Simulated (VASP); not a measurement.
Wanted: the native input for a VASP 6.6.1 run.

| Item | Value |
| --- | --- |
| Task | single point |
| Functional | r2SCAN |
| Potentials or basis | VASP PAW PBE potentials, release 64 (Te, Yb, H) |
| Cutoff | 520 eV |
| k mesh | 3 × 4 × 4 |
| Occupations | fermi-dirac, width 0.1 eV |
| Spin | no spin polarisation |
| Dipole correction | no |
| Further INCAR settings | ALGO = Normal; EDIFF = 1e-06; NBANDS = 47 |

Crystal: YbTe2H.

```
Te Yb H
1.0
     7.43326    0.00000    0.00000
     0.00000    4.53340    0.00000
    -1.78715    0.00000    5.10328
Te Yb H
4 2 2
Direct
  0.57256 0.75000 0.76547
  0.42744 0.25000 0.23453
  0.08627 0.75000 0.78381
  0.91373 0.25000 0.21619
  0.19030 0.75000 0.33192
  0.80970 0.25000 0.66808
  0.57473 0.75000 0.07480
  0.42527 0.25000 0.92520
```

These files were run (other wordings do the same):

POSCAR

```
YbTe2H
1.0
    7.4332581500      0.0000000000      0.0000000000
    0.0000000000      4.5334005600      0.0000000000
   -1.7871479400      0.0000000000      5.1032801400
Te Yb H
4 2 2
Direct
    0.5725551025      0.7500000000      0.7654665541
    0.4274448975      0.2500000000      0.2345334459
    0.0862721698      0.7500000000      0.7838110559
    0.9137278302      0.2500000000      0.2161889441
    0.1903031778      0.7500000000      0.3319239912
    0.8096968222      0.2500000000      0.6680760088
    0.5747324368      0.7500000000      1.0747983957
    0.4252675632      0.2500000000     -0.0747983957
```

INCAR.step1

```
PREC = Accurate ; ENCUT = 520
ISMEAR = -1 ; SIGMA = 0.1
LREAL = False ; LASPH = True
NELM = 100 ; NBANDS = 47
GGA = PE ; ALGO = Normal
EDIFF = 1E-4 ; LWAVE = True
LCHARG = False
```

INCAR.step2

```
PREC = Accurate ; ENCUT = 520
EDIFF = 1E-6 ; ISMEAR = -1
SIGMA = 0.1 ; LREAL = False
LASPH = True ; NELM = 100
ALGO = Normal ; ISIF = 2
LWAVE = False ; LCHARG = False
METAGGA = R2SCAN ; LMIXTAU = True
NBANDS = 47 ; ISTART = 1
```

KPOINTS

```
regular mesh
0
Gamma
  3 4 4
```

Potentials or basis: VASP PAW PBE potentials, release 64 (Te, Yb, H).

Launch:

```console
$ cat potpaw_PBE.64/Te/POTCAR potpaw_PBE.64/Yb/POTCAR potpaw_PBE.64/H/POTCAR > POTCAR
$ cp INCAR.step1 INCAR
$ mpirun -np 1 vasp_std > vasp.out
$ cp INCAR.step2 INCAR
$ mpirun -np 1 vasp_std > vasp.out
```

Results of the run:

```json
{
 "Pressure": "12.6 GPa",
 "Largest force": "0.019 eV/Å",
 "Band gap on the k mesh": "zero (bands 37 and 38 overlap by 0.71 eV)"
}
```

Caveat: the cell stands under pressure; the PAW data sets were made with another functional, which shifts forces and pressure a little; spin-orbit coupling is left out, which moves the levels of the heavy elements.

Wall time 11 min on 1 thread of Intel(R) Xeon(R) 6975P-C (Granite Rapids), with other jobs on the host, peak memory 0.41 GiB.
